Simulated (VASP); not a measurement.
# HfHO2 in VASP: notebook

Runs on HfHO2. Level: PBE+D3(BJ). Tasks: single point.

All numbers are computed with VASP 6.6.1; they aren't measurements. Logs are shortened: lines on timing, memory, paths and dates and some standing lists are left out, and cuts for length are marked.

## 1. The cell of the first run

The cell holds a slab with vacuum, 4 atoms: a = 3.243 Å, b = 3.243 Å, c = 18.947 Å, α = 90.00°, β = 90.00°, γ = 120.00°.

## 2. Single point, PBE+D3(BJ), collinear spin

INCAR reads:

```
PREC = Accurate
ENCUT = 520
EDIFF = 1E-6
ISMEAR = 0
SIGMA = 0.05
LREAL = False
LASPH = True
NELM = 200
ALGO = Normal
ISIF = 2
LWAVE = False
LCHARG = True
ISPIN = 2
MAGMOM = 0 0 0 1
LORBIT = 11
LMAXMIX = 4
LDIPOL = True
IDIPOL = 3
DIPOL = 0.5 0.5 0.297
GGA = PE
IVDW = 12
LELF = True
LVHAR = True
LVACPOTAV = True
NBANDS = 24
GGA_COMPAT = False
NELMDL = -8
```

KPOINTS reads:

```
Automatic mesh
0
Gamma
  9 9 1
```

POSCAR reads:

```
HfHO2
1.0
    3.2429183338      0.0000000000      0.0000000000
   -1.6214591669      2.8084496594      0.0000000000
    0.0000000000      0.0000000000     18.9470812416
Hf O H
1 2 1
Direct
    0.0000000000      0.0000000000      0.2624964002
    0.3333333333      0.6666666667      0.3138784896
    0.6666666667      0.3333333333      0.2111143109
    0.7777777778      0.2222222222      0.4009631428
```

Potentials or basis: VASP PAW PBE potentials, release 64 (Hf_pv, O, H).

The run is started by

```
> cat potpaw_PBE.64/Hf_pv/POTCAR potpaw_PBE.64/O/POTCAR potpaw_PBE.64/H/POTCAR > POTCAR
> mpirun -np 1 vasp_std > vasp.out
```

OUTCAR:

```text
PREC = Accurate
   ENCUT = 520
   EDIFF = 1E-6
   ISMEAR = 0
   LREAL = False
   LASPH = True
   NELM = 200
   ISIF = 2
   ISPIN = 2
   LORBIT = 11
   GGA = PE
   IVDW = 12
   NELMDL = -8
 IVDW          = 12

 ion  position               nearest neighbor table
   1  0.000  0.000  0.262-   3 2.11   3 2.11   3 2.11   2 2.11   2 2.11   2 2.11
   2  0.333  0.667  0.314-   1 2.11   1 2.11   1 2.11
   3  0.667  0.333  0.211-   1 2.11   1 2.11   1 2.11
   4  0.778  0.222  0.401-

  LATTYP: Found a hexagonal cell.
 ALAT       =     3.2429183338
 C/A-ratio  =     5.8426020304

  Lattice vectors:

 A1 = (   3.2429183338,   0.0000000000,   0.0000000000)
 A2 = (  -1.6214591669,   2.8084496594,   0.0000000000)
 A3 = (   0.0000000000,   0.0000000000,  18.9470812416)

Analysis of symmetry for initial positions (statically):
=====================================================================
 Subroutine PRICEL returns:
 Original cell was already a primitive cell.

 Routine SETGRP: Setting up the symmetry group for a
 hexagonal supercell.

 Subroutine GETGRP returns: Found  2 space group operations
 (whereof  2 operations were pure point group operations)
 out of a pool of 24 trial point group operations.

The static configuration has the point symmetry C_1h.

Analysis of symmetry for dynamics (positions and initial velocities):
=====================================================================
 Subroutine PRICEL returns:
 Original cell was already a primitive cell.

 Routine SETGRP: Setting up the symmetry group for a
 hexagonal supercell.

 Subroutine GETGRP returns: Found  2 space group operations
 (whereof  2 operations were pure point group operations)
 out of a pool of 24 trial point group operations.

The dynamic configuration has the point symmetry C_1h.

Analysis of structural, dynamic, and magnetic symmetry:
=====================================================================
 Subroutine PRICEL returns:
 Original cell was already a primitive cell.

 Routine SETGRP: Setting up the symmetry group for a
 hexagonal supercell.

 Subroutine GETGRP returns: Found  2 space group operations
 (whereof  2 operations were pure point group operations)
 out of a pool of 24 trial point group operations.

The overall configuration has the point symmetry C_1h.

 Subroutine INISYM returns: Found  2 space group operations
 (whereof  2 operations are pure point group operations),
 and found     1 'primitive' translations

----------------------------------------------------------------------------------------

                                     Primitive cell

  volume of cell :     172.5619

  direct lattice vectors                    reciprocal lattice vectors
     3.242918334  0.000000000  0.000000000     0.308364225  0.178034169  0.000000000
    -1.621459167  2.808449659  0.000000000     0.000000000  0.356068337  0.000000000
     0.000000000  0.000000000 18.947081242     0.000000000  0.000000000  0.052778578

  length of vectors
     3.242918334  3.242918334 18.947081242     0.356068337  0.356068337  0.052778578

  position of ions in fractional coordinates (direct lattice)
     0.000000000  0.000000000  0.262496400
     0.333333333  0.666666667  0.313878490
     0.666666667  0.333333333  0.211114311
     0.777777778  0.222222222  0.400963143

  ion indices of the primitive-cell ions
   primitive index   ion index
                 1           1
                 2           2
                 3           3
                 4           4

----------------------------------------------------------------------------------------

 KPOINTS: Automatic mesh

Automatic generation of k-mesh.
 Grid dimensions read from file:
 generate k-points for:    9    9    1

 Generating k-lattice:

  Cartesian coordinates                     Fractional coordinates (reciprocal lattice)
     0.034262692  0.019781574  0.000000000     0.111111111  0.000000000  0.000000000
     0.000000000  0.039563149  0.000000000     0.000000000  0.111111111  0.000000000
     0.000000000  0.000000000  0.052778578     0.000000000  0.000000000  1.000000000

  Length of vectors
     0.039563149  0.039563149  0.052778578

  Shift w.r.t. Gamma in fractional coordinates (k-lattice)
     0.000000000  0.000000000  0.000000000

 Subroutine IBZKPT returns following result:
 ===========================================

 Found     25 irreducible k-points:

 Following reciprocal coordinates:
            Coordinates               Weight
  0.000000  0.000000  0.000000      1.000000
  0.111111  0.000000  0.000000      4.000000
 -0.111111  0.111111  0.000000      2.000000
  0.222222  0.000000  0.000000      4.000000
 -0.222222  0.222222  0.000000      2.000000
  0.333333  0.000000  0.000000      4.000000
[... 16 lines left out ...]
 -0.222222 -0.444444  0.000000      4.000000
  0.444444  0.333333  0.000000      4.000000
   k-points           NKPTS =     25   k-points in BZ     NKDIM =     25   number of bands    NBANDS=     24
   number of dos      NEDOS =    301   number of ions     NIONS =      4
   total plane-waves  NPLWV =  82944
   dimension x,y,z NGX =    24 NGY =   24 NGZ =  144
   dimension x,y,z NGXF=    48 NGYF=   48 NGZF=  288
   ions per type =               1   2   1
   NGX,Y,Z   is equivalent  to a cutoff of  12.30, 12.30, 12.63 a.u.
   NGXF,Y,Z  is equivalent  to a cutoff of  24.61, 24.61, 25.27 a.u.
 SYSTEM =  unknown system
   PREC   = accura    normal or accurate (medium, high low for compatibility)
   ISTART =      0    job   : 0-new  1-cont  2-samecut
   ICHARG =      2    charge: 1-file 2-atom 10-const
   ISPIN  =      2    spin polarized calculation?
   LNONCOLLINEAR =      F non collinear calculations
   LSORBIT =      F    spin-orbit coupling
   LASPH  =      T    aspherical Exc in radial PAW
   ENCUT  =  520.0 eV  38.22 Ry    6.18 a.u.   6.03  6.03 35.23*2*pi/ulx,y,z
   NELM   =    200;   NELMIN=  2; NELMDL= -8     # of ELM steps
   EDIFF  = 0.1E-05   stopping-criterion for ELM
   LREAL  =      F    real-space projection
   EDIFFG = 0.1E-04   stopping-criterion for IOM
   NSW    =      0    number of steps for IOM
   IBRION =     -1    ionic relax: 0-MD 1-quasi-New 2-CG
   NFREE  =      0    steps in history (QN), initial steepest desc. (CG)
   ISIF   =      2    stress and relaxation
   ISYM   =      2    0-nonsym 1-usesym 2-fastsym
   POTIM  = 0.5000    time-step for ionic-motion
   TEBEG  =    0.0;   TEEND  =   0.0 temperature during run
   PSTRESS=    0.0 pullay stress
   NELECT =      23.0000    total number of electrons
   NUPDOWN=      -1.0000    fix difference up-down
   EMIN   =  10.00;   EMAX   =-10.00  energy-range for DOS
   EFERMI =   0.00;   METHOD = LEGACY
   ISMEAR =     0;   SIGMA  =   0.05  broadening in eV -4-tet -1-fermi 0-gaus
   EFERMI_NEDOS =   21; number of points for ismear=-14 and -15
   IALGO  =     38    algorithm
   IMIX   =      4    mixing-type and parameters
     AMIX     =   0.40;   BMIX     =  1.00
     AMIX_MAG =   1.60;   BMIX_MAG =  1.00
  volume/ion in A,a.u.               =      43.14       291.13
  Fermi-wavevector in a.u.,A,eV,Ry     =   0.836249  1.580282  9.514730  0.699313
  Thomas-Fermi vector in A             =   1.949942
   LORBIT       =     11    0 simple, 1 ext, 2 COOP (PROOUT), +10 PAW based schemes
   GGA     = PE    functional components
   LHFCALC =     F    Hartree Fock is set to
   AEXX    =    0.0000 exact exchange contribution
   IVDW    =    12    specifies the selected vdW correction
   LEPSILON=     F    determine dielectric tensor
   LRPA    =     F    only Hartree local field effects (RPA)
 spin polarized calculation
 Gauss-broadening in eV      SIGMA  =   0.05
  energy-cutoff  :      520.00
  volume of cell :      172.56
 maximum number of plane-waves:      4704
   NGX = 13   NGY = 13   NGZ = 71

 dipolmoment           0.000000      0.000000     -0.000924 electrons x Angstroem

 number of electron      23.0000012 magnetization       1.0000000

 dipolmoment           0.000000      0.000000      0.021919 electrons x Angstroem

 Free energy of the ion-electron system (eV)
  ---------------------------------------------------
  ext. energy  EPLUGINS =         0.00000000
  ---------------------------------------------------
  free energy    TOTEN  =       -30.80417781 eV

  energy without entropy =      -30.80417781  energy(sigma->0) =      -30.80417781

 E-fermi :  -4.0036     XC(G=0):  -3.2697

 val. band max:       -4.2223846999   @ k =   0.4444   0.4444   0.0000
 cond. band min:      -1.6519563413   @ k =   0.0000   0.0000   0.0000
 fundamental gap:      2.5704283586
 Fermi energy:        -4.0035706438

 spin component 1

 k-point     1 :       0.0000    0.0000    0.0000
  band No.  band energies     occupation
      1     -34.9117      1.00000
      2     -34.4494      1.00000
      3     -34.4481      1.00000
      4     -22.9404      1.00000
      5     -21.1011      1.00000
      6      -9.4045      1.00000
[... 613 lines left out ...]
     22       7.4930      0.00000
     23       7.6335      0.00000

 [... further k-points ...]

 spin component 2

 k-point     1 :       0.0000    0.0000    0.0000
  band No.  band energies     occupation
      1     -34.9104      1.00000
      2     -34.4429      1.00000
      3     -34.4420      1.00000
      4     -22.8870      1.00000
      5     -21.0419      1.00000
      6      -9.3595      1.00000
[... 613 lines left out ...]
     22       7.6179      0.00000
     23       8.0273      0.00000

 [... further k-points ...]

 [bands above 23 left out]

------------------------ aborting loop because EDIFF is reached ----------------------------------------

 Edisp (eV)   -0.41238

 E8    (eV) :    -0.1741

  FORCE on cell =-STRESS in cart. coord.  units (eV):
  Direction    XX          YY          ZZ          XY          YZ          ZX
  --------------------------------------------------------------------------------------
  -------------------------------------------------------------------------------------
  Total      -0.49090    -0.19054    -0.06345     0.26012    -0.01222     0.02116
  in kB      -4.55786    -1.76914    -0.58909     2.41511    -0.11343     0.19647
  external pressure =       -2.31 kB  Pullay stress =        0.00 kB

 VOLUME and BASIS-vectors are now :
 -----------------------------------------------------------------------------
  energy-cutoff  :      520.00
  volume of cell :      172.56
      direct lattice vectors                 reciprocal lattice vectors
     3.242918334  0.000000000  0.000000000     0.308364225  0.178034169  0.000000000
    -1.621459167  2.808449659  0.000000000     0.000000000  0.356068337  0.000000000
     0.000000000  0.000000000 18.947081242     0.000000000  0.000000000  0.052778578

 POSITION                                       TOTAL-FORCE (eV/Angst)
 -----------------------------------------------------------------------------------
      0.00000      0.00000      4.97354        -0.008516      0.004917      0.068775
     -0.00000      1.87230      5.94708         0.020417     -0.011788     -0.554505
      1.62146      0.93615      4.00000        -0.009109      0.005259      0.205242
      2.16195      0.62410      7.59708        -0.002792      0.001612      0.280487
 -----------------------------------------------------------------------------------
    total drift:                               -0.000011      0.000006     -0.000235

  FREE ENERGIE OF THE ION-ELECTRON SYSTEM (eV)
  ---------------------------------------------------
  free  energy   TOTEN  =       -31.2165623397 eV

  energy  without entropy=      -31.2165623397  energy(sigma->0) =      -31.21656234

 vacuum level on the upper side and lower side of the slab         2.511         2.076

 total charge

# of ion       s       p       d       tot
------------------------------------------
    1        0.313   6.654   1.476   8.443
    2        1.569   3.495   0.000   5.064
    3        1.564   3.501   0.000   5.065
    4        0.390   0.001   0.000   0.391
--------------------------------------------------
tot          3.837  13.650   1.476  18.963

 magnetization (x)

# of ion       s       p       d       tot
------------------------------------------
    1        0.000   0.003   0.007   0.010
    2        0.010   0.054   0.000   0.064
    3        0.000   0.005   0.000   0.005
    4        0.375   0.000   0.000   0.375
--------------------------------------------------
tot          0.385   0.062   0.007   0.454
```

It took 9.7 min on 1 thread of Oxide Virtual Turin-like, shared host; peak memory 0.42 GiB.

Results:

```yaml
Free_energy: -31.2166 eV
Largest_force: 0.555 eV/Å
Band_gap_on_the_k_mesh: 2.57 eV (least direct gap 3.20 eV)
Net_moment: 1.00 μB per cell
Site_moments: Hf +0.01; O +0.06, +0.01; H +0.38 μB
Valence_electrons_inside_the_program's_atomic_spheres: Hf 8.44; O 5.06, 5.07; H 0.39
Dispersion_energy_per_atom: -0.103 eV
```

Forces in eV/Å, atoms in the order of the input:
```
Hf  -0.009  0.005  0.069
O    0.020 -0.012 -0.555
O   -0.009  0.005  0.205
H   -0.003  0.002  0.280
```

Caveat: spin-orbit coupling is left out, which moves the levels of the heavy elements.

## 3. Single point, PBE+D3(BJ), collinear spin

INCAR reads:

```
ALGO = Normal
DIPOL = 0.5 0.5 0.313
EDIFF = 1E-6
ENCUT = 520
GGA = PE
GGA_COMPAT = F
IDIPOL = 3
ISIF = 2
ISMEAR = 0
ISPIN = 2
IVDW = 12
LASPH = T
LCHARG = F
LDIPOL = T
LMAXMIX = 4
LORBIT = 11
LREAL = F
LWAVE = F
MAGMOM = 0 0 0 1
NBANDS = 24
NELM = 200
NELMDL = -8
PREC = Accurate
SIGMA = 0.05
```

KPOINTS reads:

```
k-points
0
Gamma
  9 9 1
```

POSCAR, as its differences from that of step 2:

```diff
@@ -11,2 +11,2 @@
     0.6666666667      0.3333333333      0.2111143109
-    0.7777777778      0.2222222222      0.4009631428
+    0.7777777778      0.2222222222      0.4642974361
```

Potentials or basis: VASP PAW PBE potentials, release 64 (Hf_pv, O, H).

The run is started by

```
> cat potpaw_PBE.64/Hf_pv/POTCAR potpaw_PBE.64/O/POTCAR potpaw_PBE.64/H/POTCAR > POTCAR
> mpirun -np 1 vasp_std > vasp.out
```

Wall time 8.4 min (1 thread of Oxide Virtual Turin-like, shared host); peak memory 0.42 GiB.

The run converged. Its results:

| Property | Result |
| --- | --- |
| Free energy | -31.3027 eV |
| Largest force | 0.215 eV/Å |
| Band gap on the k mesh | 3.86 eV (least direct gap 4.07 eV) |
| Net moment | 1.00 μB per cell |
| Site moments | Hf +0.00; O +0.01, +0.00; H +0.38 μB |
| Valence electrons inside the program's atomic spheres | Hf 8.44; O 5.07; H 0.38 |
| Dispersion energy per atom | -0.092 eV |

Forces in eV/Å, atoms in the order of the input:
```
Hf  -0.001  0.000  0.024
O    0.002 -0.001 -0.214
O    0.000  0.000  0.208
H   -0.001  0.001 -0.018
```

Levels at points of the mesh, in eV from the valence-band top:
Spin up:
```
           k point  band 8  band 9  band 10  band 11  band 12  band 13  band 14  band 15  band 16  band 17
(0.00, 0.00, 0.00)   -4.20   -1.92    -1.27    -1.24    -1.24     4.15     4.15     4.64     6.38     6.48
```
Spin down:
```csv
k point,band 9,band 10,band 11,band 12,band 13,band 14
"(0.00, 0.00, 0.00)",-1.63,-1.24,-1.24,4.15,4.15,4.17
```

Caveat: spin-orbit coupling is left out, which moves the levels of the heavy elements.

(Continued in part 2 of 2.)

The gap in the log of VASP goes by the Fermi energy; the results here count the filled bands.